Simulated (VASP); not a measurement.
# Os in VASP: further runs

Os is run at these levels: PBEsol; tasks: electric field gradients.

Everything below comes from runs of VASP 6.6.1. Logs are shortened: lines on timing, memory, paths and dates and some standing lists are left out, and cuts for length are marked.

## Step 1: The cell of the first run

The structure is trigonal, space group R-3m (No. 166). The conventional cell has a = 2.737 Å, b = 2.737 Å, c = 6.805 Å, α = 90.00°, β = 90.00°, γ = 120.00°. Os (site symmetry -3m) has 12 Os at 2.74 to 2.76 Å within 3.6 Å.

This isn't the form of Os at room conditions, which is hcp.

## Step 2: Electric field gradients, PBEsol (equal xy, yz and zx shear strains of +1 %)

File INCAR:

```
  PREC = Accurate
  ENCUT = 520
  EDIFF = 1E-8
  ISMEAR = -1
  SIGMA = 0.03
  LREAL = False
  LASPH = True
  NELM = 100
  ALGO = Normal
  ISIF = 2
  LWAVE = False
  LCHARG = False
  GGA = PS
  LEFG = True
  NBANDS = 10
```

File KPOINTS:

```
Automatic mesh
0
Gamma
  14 14 14
```

File POSCAR:

```
Os
1.0
    0.0194500000      1.9547250000      1.9547250000
    1.9547250000      0.0194500000      1.9547250000
    1.9547250000      1.9547250000      0.0194500000
Os
1
Direct
    0.0000000000      0.0000000000      0.0000000000
```

Potentials or basis: VASP PAW PBE potentials, release 64 (Os).

Run with:

```
$ cat potpaw_PBE.64/Os/POTCAR > POTCAR
$ mpirun -np 1 vasp_std > vasp.out
```

OUTCAR:

```text
PREC = Accurate
   ENCUT = 520
   EDIFF = 1E-8
   ISMEAR = -1
   LREAL = False
   LASPH = True
   NELM = 100
   ISIF = 2
   GGA = PS

 ion  position               nearest neighbor table
   1  0.000  0.000  0.000-

  LATTYP: Found a trigonal (rhomboedric) cell.
 ALAT       =     2.7644670289
 COS(alpha) =     0.5099250056

  Lattice vectors:

 A1 = (   0.0194500000,   1.9547250000,   1.9547250000)
 A2 = (   1.9547250000,   0.0194500000,   1.9547250000)
 A3 = (   1.9547250000,   1.9547250000,   0.0194500000)

Analysis of symmetry for initial positions (statically):
=====================================================================
 Subroutine PRICEL returns:
 Original cell was already a primitive cell.

 Routine SETGRP: Setting up the symmetry group for a
 trigonal (rhombohedral) supercell.

 Subroutine GETGRP returns: Found 12 space group operations
 (whereof 12 operations were pure point group operations)
 out of a pool of 12 trial point group operations.

The static configuration has the point symmetry D_3d.

Analysis of symmetry for dynamics (positions and initial velocities):
=====================================================================
 Subroutine PRICEL returns:
 Original cell was already a primitive cell.

 Routine SETGRP: Setting up the symmetry group for a
 trigonal (rhombohedral) supercell.

 Subroutine GETGRP returns: Found 12 space group operations
 (whereof 12 operations were pure point group operations)
 out of a pool of 12 trial point group operations.

The dynamic configuration has the point symmetry D_3d.

 Subroutine INISYM returns: Found 12 space group operations
 (whereof 12 operations are pure point group operations),
 and found     1 'primitive' translations

----------------------------------------------------------------------------------------

                                     Primitive cell

  volume of cell :      14.7149

  direct lattice vectors                    reciprocal lattice vectors
     0.019450000  1.954725000  1.954725000    -0.259640231  0.257082199  0.257082199
     1.954725000  0.019450000  1.954725000     0.257082199 -0.259640231  0.257082199
     1.954725000  1.954725000  0.019450000     0.257082199  0.257082199 -0.259640231

  length of vectors
     2.764467029  2.764467029  2.764467029     0.446761193  0.446761193  0.446761193

  position of ions in fractional coordinates (direct lattice)
     0.000000000  0.000000000  0.000000000

  ion indices of the primitive-cell ions
   primitive index   ion index
                 1           1

----------------------------------------------------------------------------------------

 KPOINTS: Automatic mesh

Automatic generation of k-mesh.
 Grid dimensions read from file:
 generate k-points for:   14   14   14

 Generating k-lattice:

  Cartesian coordinates                     Fractional coordinates (reciprocal lattice)
    -0.018545731  0.018363014  0.018363014     0.071428571  0.000000000 -0.000000000
     0.018363014 -0.018545731  0.018363014     0.000000000  0.071428571 -0.000000000
     0.018363014  0.018363014 -0.018545731     0.000000000  0.000000000  0.071428571

  Length of vectors
     0.031911514  0.031911514  0.031911514

  Shift w.r.t. Gamma in fractional coordinates (k-lattice)
     0.000000000  0.000000000  0.000000000

 Subroutine IBZKPT returns following result:
 ===========================================

 Found    288 irreducible k-points:

 Following reciprocal coordinates:
            Coordinates               Weight
  0.000000  0.000000  0.000000      1.000000
  0.071429  0.000000  0.000000      6.000000
  0.142857  0.000000  0.000000      6.000000
  0.214286 -0.000000  0.000000      6.000000
  0.285714 -0.000000  0.000000      6.000000
  0.357143  0.000000  0.000000      6.000000
[... 16 lines left out ...]
  0.214286  0.142857 -0.000000     12.000000
  0.285714  0.142857 -0.000000     12.000000
 [... further k-points ...]
   k-points           NKPTS =    288   k-points in BZ     NKDIM =    288   number of bands    NBANDS=     10
   number of dos      NEDOS =    301   number of ions     NIONS =      1
   total plane-waves  NPLWV =  13824
   dimension x,y,z NGX =    24 NGY =   24 NGZ =   24
   dimension x,y,z NGXF=    48 NGYF=   48 NGZF=   48
   ions per type =               1
   NGX,Y,Z   is equivalent  to a cutoff of  14.43, 14.43, 14.43 a.u.
   NGXF,Y,Z  is equivalent  to a cutoff of  28.87, 28.87, 28.87 a.u.
 SYSTEM =  unknown system
   PREC   = accura    normal or accurate (medium, high low for compatibility)
   ISTART =      0    job   : 0-new  1-cont  2-samecut
   ICHARG =      2    charge: 1-file 2-atom 10-const
   ISPIN  =      1    spin polarized calculation?
   LNONCOLLINEAR =      F non collinear calculations
   LSORBIT =      F    spin-orbit coupling
   LASPH  =      T    aspherical Exc in radial PAW
   ENCUT  =  520.0 eV  38.22 Ry    6.18 a.u.   5.14  5.14  5.14*2*pi/ulx,y,z
   NELM   =    100;   NELMIN=  2; NELMDL= -5     # of ELM steps
   EDIFF  = 0.1E-07   stopping-criterion for ELM
   LREAL  =      F    real-space projection
   EDIFFG = 0.1E-06   stopping-criterion for IOM
   NSW    =      0    number of steps for IOM
   IBRION =     -1    ionic relax: 0-MD 1-quasi-New 2-CG
   NFREE  =      0    steps in history (QN), initial steepest desc. (CG)
   ISIF   =      2    stress and relaxation
   ISYM   =      2    0-nonsym 1-usesym 2-fastsym
   POTIM  = 0.5000    time-step for ionic-motion
   TEBEG  =    0.0;   TEEND  =   0.0 temperature during run
   PSTRESS=    0.0 pullay stress
   NELECT =       8.0000    total number of electrons
   NUPDOWN=      -1.0000    fix difference up-down
   EMIN   =  10.00;   EMAX   =-10.00  energy-range for DOS
   EFERMI =   0.00;   METHOD = LEGACY
   ISMEAR =    -1;   SIGMA  =   0.03  broadening in eV -4-tet -1-fermi 0-gaus
   EFERMI_NEDOS =   21; number of points for ismear=-14 and -15
   IALGO  =     38    algorithm
   IMIX   =      4    mixing-type and parameters
     AMIX     =   0.40;   BMIX     =  1.00
     AMIX_MAG =   1.60;   BMIX_MAG =  1.00
  volume/ion in A,a.u.               =      14.71        99.30
  Fermi-wavevector in a.u.,A,eV,Ry     =   1.336142  2.524943 24.290158  1.785276
  Thomas-Fermi vector in A             =   2.464792
   LORBIT       =      0    0 simple, 1 ext, 2 COOP (PROOUT), +10 PAW based schemes
   GGA     = PS    functional components
   LHFCALC =     F    Hartree Fock is set to
   AEXX    =    0.0000 exact exchange contribution
   IVDW    =     0    specifies the selected vdW correction
   LEPSILON=     F    determine dielectric tensor
   LRPA    =     F    only Hartree local field effects (RPA)
 non-spin polarized calculation
  energy-cutoff  :      520.00
  volume of cell :       14.71
 maximum number of plane-waves:       404
 NGX is ok and might be reduce to    24

 number of electron       8.0000000 magnetization

 Free energy of the ion-electron system (eV)
  ---------------------------------------------------
  ext. energy  EPLUGINS =         0.00000000
  ---------------------------------------------------
  free energy    TOTEN  =       -12.04088951 eV

  energy without entropy =      -12.03659948  energy(sigma->0) =      -12.03874450

 E-fermi :   8.3969     XC(G=0): -13.8655

 val. band max:        8.3948117719   @ k =  -0.3571   0.4286   0.1429
 cond. band min:       8.4009273901   @ k =   0.0714   0.0000   0.0000
 fundamental gap:      0.0061156182
 Fermi energy:         8.3969178238

 k-point     1 :       0.0000    0.0000    0.0000
  band No.  band energies     occupation
      1      -1.9819      2.00000
      2       5.4743      2.00000
      3       5.7189      2.00000
      4       5.7189      2.00000
      5       8.4774      0.12816
      6       8.4774      0.12816
      7      22.7357      0.00000
      8      27.9364      0.00000
      9      28.3925      0.00000
     10      28.3925      0.00000

 k-point     2 :       0.0714    0.0000    0.0000
  band No.  band energies     occupation
      1      -1.7543      2.00000
      2       5.5083      2.00000
      3       5.6481      2.00000
      4       5.8289      2.00000
      5       8.4009      0.93327
      6       8.4042      0.87985
      7      23.1542      0.00000
      8      27.1813      0.00000
      9      28.4017      0.00000
     10      28.7830      0.00000
[... 274 lines left out ...]
 k-point    24 :       0.2857    0.1429   -0.0000
  band No.  band energies     occupation
      1       0.7813      2.00000
      2       4.1835      2.00000
      3       5.9970      2.00000
      4       6.7360      2.00000
      5       8.1805      1.99853
      6       9.4534      0.00000
      7      23.6979      0.00000
      8      26.6845      0.00000
      9      28.6018      0.00000
     10      29.6629      0.00000

 [... further k-points ...]
[... 5 lines left out ...]
  --------------------------------------------------------------------------------------
  -------------------------------------------------------------------------------------
  Total       -1.8251542     -1.8251542     -1.8251542     -0.2224921     -0.2224921     -0.2224921
  in kB     -198.7255878   -198.7255878   -198.7255878    -24.2252866    -24.2252866    -24.2252866
  external PRESSURE =    -198.7255878 kB  Pullay stress =       0.0000000 kB

 VOLUME and BASIS-vectors are now :
 -----------------------------------------------------------------------------
  energy-cutoff  :      520.00
  volume of cell :       14.71
      direct lattice vectors                 reciprocal lattice vectors
     0.019450000  1.954725000  1.954725000    -0.259640231  0.257082199  0.257082199
     1.954725000  0.019450000  1.954725000     0.257082199 -0.259640231  0.257082199
     1.954725000  1.954725000  0.019450000     0.257082199  0.257082199 -0.259640231

 POSITION                                       TOTAL-FORCE (eV/Angst)
 -----------------------------------------------------------------------------------
      0.00000      0.00000      0.00000         0.000000      0.000000     -0.000000
 -----------------------------------------------------------------------------------
    total drift:                               -0.000000      0.000000     -0.000000

  FREE ENERGIE OF THE ION-ELECTRON SYSTEM (eV)
  ---------------------------------------------------
  free  energy   TOTEN  =       -12.0408895119 eV

  energy  without entropy=      -12.0365994824  energy(sigma->0) =      -12.03874450

 Electric field gradients (V/A^2)
---------------------------------------------------------------------
 ion       V_xx      V_yy      V_zz      V_xy      V_xz      V_yz
---------------------------------------------------------------------
   1       0.000    -0.000     0.000    16.145    16.145    16.145
---------------------------------------------------------------------

 Electric field gradients after diagonalization (V/A^2)
 (convention: |V_zz| > |V_xx| > |V_yy|)
----------------------------------------------------------------------
 ion       V_xx      V_yy      V_zz     asymmetry (V_yy - V_xx)/ V_zz
----------------------------------------------------------------------
   1     -16.145   -16.145    32.289       0.000
----------------------------------------------------------------------

           NMR quadrupolar parameters

 Cq : quadrupolar parameter    Cq=e*Q*V_zz/h
 eta: asymmetry parameters     (V_yy - V_xx)/ V_zz
 Q  : nuclear electric quadrupole moment in mb (millibarn)
----------------------------------------------------------------------
 ion       Cq(MHz)       eta       Q (mb)
----------------------------------------------------------------------
   1       0.078       0.000       1.000
----------------------------------------------------------------------
```

Wall time 16 s (1 thread of Intel Xeon 8481C, shared host); peak memory 0.18 GiB.

Results:

```yaml
Free_energy: -12.0409 eV
Pressure: -19.9 GPa
Band_gap_on_the_k_mesh: zero (bands 4 and 5 overlap by 3.41 eV)
Largest_electric_field_gradient_by_atom: Os +32.3 V/Å²
```

Electric field gradients, principal values (V/Å²):
```tsv
atom	least	middle	greatest (by size)
1 Os	-16.145	-16.145	32.289
```

Caveat: the cell differs from its parent crystal (equal xy, yz and zx shear strains of +1 %); the cell stands under tension; without QUAD_EFG the Cq values of the log hold for a quadrupole moment of 1 mb, not for the nuclei; the PAW data sets were made with another functional, which shifts forces and pressure a little; spin-orbit coupling is left out, which moves the levels of the heavy elements.

[end of part 1 of 2]
